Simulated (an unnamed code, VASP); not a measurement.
C: VASP beside the unnamed code

```
CELL_PARAMETERS angstrom
1.20454 -2.23580 0.00000
1.20454 2.23580 0.00000
0.00000 0.00000 8.70702
ATOMIC_POSITIONS crystal
C 0.08333 0.91667 0.75030
C 0.58333 0.41667 0.24970
C 0.91667 0.08333 0.24970
C 0.41667 0.58333 0.75030
```

Change from the starting cell: normal strain along x -0.0233, normal strain along y +0.0467.

Alike in both runs: task single point; functional PBE; k mesh 18 × 18 × 6; occupations gaussian, width 0.15 eV; no spin polarisation.

|  | VASP | unnamed code |
| --- | --- | --- |
| version | VASP 6.6.1 | unnamed code |
| potentials or method | VASP PAW PBE potentials, release 64 (C) | scalar-relativistic, plane waves, PAW |
| plane-wave cutoff (eV) | 520 | 520 |
| valence electrons in the cell | 16 | 16 |

The unnamed code gave:

| Item | Value |
| --- | --- |
| gap on the k mesh at the Fermi level (eV) | 0.71 |
| least direct gap on the mesh (eV) | 0.71 |
| pressure (GPa) | -5.9 |
| traceless stress, the component that is largest in VASP (GPa) | -25.62 |
| rms of the force components (eV/Å) | 0.257 |

Task: Estimate VASP's values.

Result: gap on the k mesh at the Fermi level (eV): 0.71; least direct gap on the mesh (eV): 0.71; pressure (GPa): -5.5; traceless stress, the component that is largest in VASP (GPa): -25.51; rms of the force components (eV/Å): 0.266.

Atom by atom the forces differ by 0.009 eV/Å (rms over components). With one functional, cell and mesh, what is left measures potentials, basis and numerics.

Cost of the runs:

|  | VASP | unnamed code |
| --- | --- | --- |
| wall time | not given | 11 s |
| run on | 1 core | 2 threads |
| processor | AMD EPYC 7R43 (Zen 3) | Arm Neoverse V1 |
| launch command | `mpirun -np 1 vasp_std > vasp.out` | `dft run input.yaml --threads 2 --pin off --max-ram 4096MiB --backend cpu --events-out ev --progress --plain --runs-dir out` |

Each run was timed once on a shared host, so it is rough. A run may also have computed things that aren't shown. The unnamed code was a development build.
